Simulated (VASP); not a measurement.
# In4Se5 (an interface model) in VASP: single point with LDA

Aim: the single point of In4Se5 (an interface model) with LDA.

All numbers are computed with VASP 6.6.1; they aren't measurements. Logs are shortened: lines on timing, memory, paths and dates and some standing lists are left out, and cuts for length are marked.

### 1 The cell of the first run

The cell holds layers of an interface, 9 atoms: a = 3.966 Å, b = 3.966 Å, c = 30.110 Å, α = 90.00°, β = 90.00°, γ = 120.00°.

### 2 Single point, LDA

Contents of INCAR:

```
SYSTEM = In4Se5
ALGO = Normal ; DIPOL = 0.5 0.5 0.505
EDIFF = 1E-6 ; ENCUT = 400
GGA = CA ; GGA_COMPAT = .False.
IDIPOL = 3 ; ISIF = 2
ISMEAR = 0 ; LASPH = .True.
LCHARG = .False. ; LDIPOL = .True.
LREAL = .False. ; LWAVE = .False.
NBANDS = 51 ; NELM = 120
NELMDL = -8 ; PREC = Accurate
SIGMA = 0.04
```

Contents of KPOINTS:

```
k-points
0
Gamma
  12 12 1
  0 0 0
```

Contents of POSCAR:

```
In4Se5
1.0
    3.9657859948      0.0000000000      0.0000000000
   -1.9828929974      3.4344714175      0.0000000000
    0.0000000000      0.0000000000     30.1100000000
Se In
5 4
Direct
    0.6666666667      0.3333333333      0.2539385641
    0.6666666667      0.3333333333      0.4292668504
    0.0000000000      0.0000000000      0.5222443801
    0.3333333333      0.6666666667      0.6467177632
    0.0000000000      0.0000000000      0.7451722766
    0.3333333333      0.6666666667      0.2960251071
    0.3333333333      0.6666666667      0.3870296635
    0.3333333333      0.6666666667      0.5638508837
    0.6666666667      0.3333333333      0.7014204031
```

Potentials or basis: VASP PAW LDA potentials, release 64 (Se, In_d).

The run is started by

```
$ cat potpaw_LDA.64/Se/POTCAR potpaw_LDA.64/In_d/POTCAR > POTCAR
$ mpirun -np 1 vasp_std > vasp.out
```

OUTCAR:

```text
SYSTEM = In4Se5
   EDIFF = 1E-6
   ENCUT = 400
   GGA = CA
   ISIF = 2
   ISMEAR = 0
   LASPH = .True.
   LREAL = .False.
   NELM = 120
   NELMDL = -8
   PREC = Accurate

 ion  position               nearest neighbor table
   1  0.667  0.333  0.254-   6 2.62   6 2.62   6 2.62
   2  0.667  0.333  0.429-   7 2.62   7 2.62   7 2.62
   3  0.000  0.000  0.522-   8 2.61   8 2.61   8 2.61
   4  0.333  0.667  0.647-   8 2.50   9 2.82   9 2.82   9 2.82
   5  0.000  0.000  0.745-   9 2.64   9 2.64   9 2.64
   6  0.333  0.667  0.296-   1 2.62   1 2.62   1 2.62   7 2.74
   7  0.333  0.667  0.387-   2 2.62   2 2.62   2 2.62   6 2.74
   8  0.333  0.667  0.564-   4 2.50   3 2.61   3 2.61   3 2.61
   9  0.667  0.333  0.701-   5 2.64   5 2.64   5 2.64   4 2.82   4 2.82   4 2.82

  LATTYP: Found a hexagonal cell.
 ALAT       =     3.9657859948
 C/A-ratio  =     7.5924419622

  Lattice vectors:

 A1 = (   3.9657859948,   0.0000000000,   0.0000000000)
 A2 = (  -1.9828929974,   3.4344714175,   0.0000000000)
 A3 = (   0.0000000000,   0.0000000000,  30.1100000000)

Analysis of symmetry for initial positions (statically):
=====================================================================
 Subroutine PRICEL returns:
 Original cell was already a primitive cell.

 Routine SETGRP: Setting up the symmetry group for a
 hexagonal supercell.

 Subroutine GETGRP returns: Found  6 space group operations
 (whereof  6 operations were pure point group operations)
 out of a pool of 24 trial point group operations.

The static configuration has the point symmetry C_3v.

Analysis of symmetry for dynamics (positions and initial velocities):
=====================================================================
 Subroutine PRICEL returns:
 Original cell was already a primitive cell.

 Routine SETGRP: Setting up the symmetry group for a
 hexagonal supercell.

 Subroutine GETGRP returns: Found  6 space group operations
 (whereof  6 operations were pure point group operations)
 out of a pool of 24 trial point group operations.

The dynamic configuration has the point symmetry C_3v.

 Subroutine INISYM returns: Found  6 space group operations
 (whereof  6 operations are pure point group operations),
 and found     1 'primitive' translations

----------------------------------------------------------------------------------------

                                     Primitive cell

  volume of cell :     410.1096

  direct lattice vectors                    reciprocal lattice vectors
     3.965785995  0.000000000  0.000000000     0.252156824  0.145582810  0.000000000
    -1.982892997  3.434471418  0.000000000     0.000000000  0.291165620  0.000000000
     0.000000000  0.000000000 30.110000000     0.000000000  0.000000000  0.033211558

  length of vectors
     3.965785995  3.965785995 30.110000000     0.291165620  0.291165620  0.033211558

  position of ions in fractional coordinates (direct lattice)
     0.666666667  0.333333333  0.253938564
     0.666666667  0.333333333  0.429266850
     0.000000000  0.000000000  0.522244380
     0.333333333  0.666666667  0.646717763
     0.000000000  0.000000000  0.745172277
     0.333333333  0.666666667  0.296025107
     0.333333333  0.666666667  0.387029664
     0.333333333  0.666666667  0.563850884
     0.666666667  0.333333333  0.701420403

  ion indices of the primitive-cell ions
   primitive index   ion index
                 1           1
                 2           2
                 3           3
                 4           4
                 5           5
                 6           6
                 7           7
                 8           8
                 9           9

----------------------------------------------------------------------------------------

 KPOINTS: k-points

Automatic generation of k-mesh.
 Grid dimensions read from file:
 generate k-points for:   12   12    1

 Generating k-lattice:

  Cartesian coordinates                     Fractional coordinates (reciprocal lattice)
     0.021013069  0.012131901  0.000000000     0.083333333  0.000000000  0.000000000
     0.000000000  0.024263802  0.000000000     0.000000000  0.083333333  0.000000000
     0.000000000  0.000000000  0.033211558     0.000000000  0.000000000  1.000000000

  Length of vectors
     0.024263802  0.024263802  0.033211558

  Shift w.r.t. Gamma in fractional coordinates (k-lattice)
     0.000000000  0.000000000  0.000000000

 Subroutine IBZKPT returns following result:
 ===========================================

 Found     19 irreducible k-points:

 Following reciprocal coordinates:
            Coordinates               Weight
  0.000000  0.000000  0.000000      1.000000
  0.083333  0.000000  0.000000      6.000000
  0.166667  0.000000  0.000000      6.000000
  0.250000  0.000000  0.000000      6.000000
  0.333333  0.000000  0.000000      6.000000
  0.416667  0.000000  0.000000      6.000000
[... 11 lines left out ...]
  0.333333  0.250000  0.000000     12.000000
  0.333333  0.333333  0.000000      2.000000
   k-points           NKPTS =     19   k-points in BZ     NKDIM =     19   number of bands    NBANDS=     51
   number of dos      NEDOS =    301   number of ions     NIONS =      9
   total plane-waves  NPLWV = 153664
   dimension x,y,z NGX =    28 NGY =   28 NGZ =  196
   dimension x,y,z NGXF=    56 NGYF=   56 NGZF=  392
   ions per type =               5   4
   NGX,Y,Z   is equivalent  to a cutoff of  11.74, 11.74, 10.82 a.u.
   NGXF,Y,Z  is equivalent  to a cutoff of  23.48, 23.48, 21.64 a.u.
 SYSTEM =  In4Se5
   PREC   = accura    normal or accurate (medium, high low for compatibility)
   ISTART =      0    job   : 0-new  1-cont  2-samecut
   ICHARG =      2    charge: 1-file 2-atom 10-const
   ISPIN  =      1    spin polarized calculation?
   LNONCOLLINEAR =      F non collinear calculations
   LSORBIT =      F    spin-orbit coupling
   LASPH  =      T    aspherical Exc in radial PAW
   ENCUT  =  400.0 eV  29.40 Ry    5.42 a.u.   6.47  6.47 49.10*2*pi/ulx,y,z
   NELM   =    120;   NELMIN=  2; NELMDL= -8     # of ELM steps
   EDIFF  = 0.1E-05   stopping-criterion for ELM
   LREAL  =      F    real-space projection
   EDIFFG = 0.1E-04   stopping-criterion for IOM
   NSW    =      0    number of steps for IOM
   IBRION =     -1    ionic relax: 0-MD 1-quasi-New 2-CG
   NFREE  =      0    steps in history (QN), initial steepest desc. (CG)
   ISIF   =      2    stress and relaxation
   ISYM   =      2    0-nonsym 1-usesym 2-fastsym
   POTIM  = 0.5000    time-step for ionic-motion
   TEBEG  =    0.0;   TEEND  =   0.0 temperature during run
   PSTRESS=    0.0 pullay stress
   NELECT =      82.0000    total number of electrons
   NUPDOWN=      -1.0000    fix difference up-down
   EMIN   =  10.00;   EMAX   =-10.00  energy-range for DOS
   EFERMI =   0.00;   METHOD = LEGACY
   ISMEAR =     0;   SIGMA  =   0.04  broadening in eV -4-tet -1-fermi 0-gaus
   EFERMI_NEDOS =   21; number of points for ismear=-14 and -15
   IALGO  =     38    algorithm
   IMIX   =      4    mixing-type and parameters
     AMIX     =   0.40;   BMIX     =  1.00
     AMIX_MAG =   1.60;   BMIX_MAG =  1.00
  volume/ion in A,a.u.               =      45.57       307.51
  Fermi-wavevector in a.u.,A,eV,Ry     =   0.957296  1.809027 12.468585  0.916415
  Thomas-Fermi vector in A             =   2.086301
   LORBIT       =      0    0 simple, 1 ext, 2 COOP (PROOUT), +10 PAW based schemes
   GGA     = CA    functional components
   LHFCALC =     F    Hartree Fock is set to
   AEXX    =    0.0000 exact exchange contribution
   IVDW    =     0    specifies the selected vdW correction
   LEPSILON=     F    determine dielectric tensor
   LRPA    =     F    only Hartree local field effects (RPA)
 non-spin polarized calculation
 Gauss-broadening in eV      SIGMA  =   0.04
  energy-cutoff  :      400.00
  volume of cell :      410.11
 maximum number of plane-waves:      7539
 NGX is ok and might be reduce to    28
   NGX = 13   NGY = 13   NGZ = 99

 dipolmoment           0.000000      0.000000     -0.000008 electrons x Angstroem

 number of electron      82.0000016 magnetization

 dipolmoment           0.000000      0.000000      0.094665 electrons x Angstroem

 Free energy of the ion-electron system (eV)
  ---------------------------------------------------
  ext. energy  EPLUGINS =         0.00000000
  ---------------------------------------------------
  free energy    TOTEN  =       -37.81902842 eV

  energy without entropy =      -37.81902842  energy(sigma->0) =      -37.81902842

 E-fermi :   0.3284     XC(G=0):  -5.9984

 val. band max:        0.1497572339   @ k =   0.1667   0.0000   0.0000
 cond. band min:       0.6064647992   @ k =   0.0000   0.0000   0.0000
 fundamental gap:      0.4567075653
 Fermi energy:         0.3284030302

 k-point     1 :       0.0000    0.0000    0.0000
  band No.  band energies     occupation
      1     -14.8687      2.00000
      2     -14.7430      2.00000
      3     -14.6476      2.00000
      4     -14.6476      2.00000
      5     -14.5564      2.00000
      6     -14.5564      2.00000
[... 43 lines left out ...]
     50       4.9313      0.00000
     51       4.9345      0.00000

 k-point     2 :       0.0833    0.0000    0.0000
  band No.  band energies     occupation
      1     -14.8688      2.00000
      2     -14.7465      2.00000
      3     -14.6811      2.00000
      4     -14.6465      2.00000
      5     -14.5933      2.00000
      6     -14.5846      2.00000
[... 43 lines left out ...]
     50       4.9507      0.00000
     51       5.0306      0.00000

 k-point     3 :       0.1667    0.0000    0.0000
  band No.  band energies     occupation
      1     -14.8753      2.00000
      2     -14.7721      2.00000
      3     -14.7473      2.00000
      4     -14.6810      2.00000
      5     -14.6445      2.00000
      6     -14.6394      2.00000
[... 43 lines left out ...]
     50       4.6573      0.00000
     51       5.2473      0.00000
[... 757 lines left out ...]
 k-point    18 :       0.3333    0.2500    0.0000
  band No.  band energies     occupation
      1     -15.0134      2.00000
      2     -14.9502      2.00000
      3     -14.9060      2.00000
      4     -14.7969      2.00000
      5     -14.6697      2.00000
      6     -14.6505      2.00000
[... 43 lines left out ...]
     50       5.3583      0.00000
     51       5.8609      0.00000

 k-point    19 :       0.3333    0.3333    0.0000
  band No.  band energies     occupation
      1     -15.0160      2.00000
      2     -14.9540      2.00000
      3     -14.9110      2.00000
      4     -14.7963      2.00000
      5     -14.6738      2.00000
      6     -14.6492      2.00000
[... 43 lines left out ...]
     50       5.7315      0.00000
     51       6.1750      0.00000

------------------------ aborting loop because EDIFF is reached ----------------------------------------

 vacuum level on the upper side and lower side of the slab       (xc-potential included)         0.489        -0.749

  FORCE on cell =-STRESS in cart. coord.  units (eV):
  Direction    XX          YY          ZZ          XY          YZ          ZX
  --------------------------------------------------------------------------------------
  -------------------------------------------------------------------------------------
  Total        0.6434744      0.6434744      0.1896415      0.0000000      0.0000000      0.0000000
  in kB        2.5138648      2.5138648      0.7408733      0.0000000      0.0000000      0.0000000
  external PRESSURE =       1.9228677 kB  Pullay stress =       0.0000000 kB

 VOLUME and BASIS-vectors are now :
 -----------------------------------------------------------------------------
  energy-cutoff  :      400.00
  volume of cell :      410.11
      direct lattice vectors                 reciprocal lattice vectors
     3.965785995  0.000000000  0.000000000     0.252156824  0.145582810  0.000000000
    -1.982892997  3.434471418  0.000000000     0.000000000  0.291165620  0.000000000
     0.000000000  0.000000000 30.110000000     0.000000000  0.000000000  0.033211558

 POSITION                                       TOTAL-FORCE (eV/Angst)
 -----------------------------------------------------------------------------------
      1.98289      1.14482      7.64609        -0.000000      0.000000     -0.031282
      1.98289      1.14482     12.92522         0.000000     -0.000000      0.030325
      0.00000      0.00000     15.72478         0.000000      0.000000     -0.029689
     -0.00000      2.28965     19.47267         0.000000      0.000000      0.002785
      0.00000      0.00000     22.43714        -0.000000      0.000000      0.023653
     -0.00000      2.28965      8.91332        -0.000000      0.000000      0.015297
     -0.00000      2.28965     11.65346         0.000000      0.000000     -0.014856
     -0.00000      2.28965     16.97755         0.000000      0.000000      0.005231
      1.98289      1.14482     21.11977         0.000000     -0.000000     -0.001466
 -----------------------------------------------------------------------------------
    total drift:                               -0.000001      0.000001     -0.000231

  FREE ENERGIE OF THE ION-ELECTRON SYSTEM (eV)
  ---------------------------------------------------
  free  energy   TOTEN  =       -37.8190284161 eV

  energy  without entropy=      -37.8190284161  energy(sigma->0) =      -37.81902842

 vacuum level on the upper side and lower side of the slab         6.507         5.241
```

It took 18 min on 1 thread of Oxide Virtual Turin-like, shared host; peak memory 0.39 GiB.

Results:

```
Free energy            : -37.8190 eV
Largest force          : 0.031 eV/Å
Band gap on the k mesh : 0.46 eV (least direct gap 0.52 eV)
```

Forces in eV/Å, atoms in the order of the input:
```
Se   0.000  0.000 -0.031
Se   0.000  0.000  0.030
Se   0.000  0.000 -0.030
Se   0.000  0.000  0.003
Se   0.000  0.000  0.024
In   0.000  0.000  0.015
In   0.000  0.000 -0.015
In   0.000  0.000  0.005
In   0.000  0.000 -0.001
```

Caveat: spin-orbit coupling is left out, which moves the levels of the heavy elements.
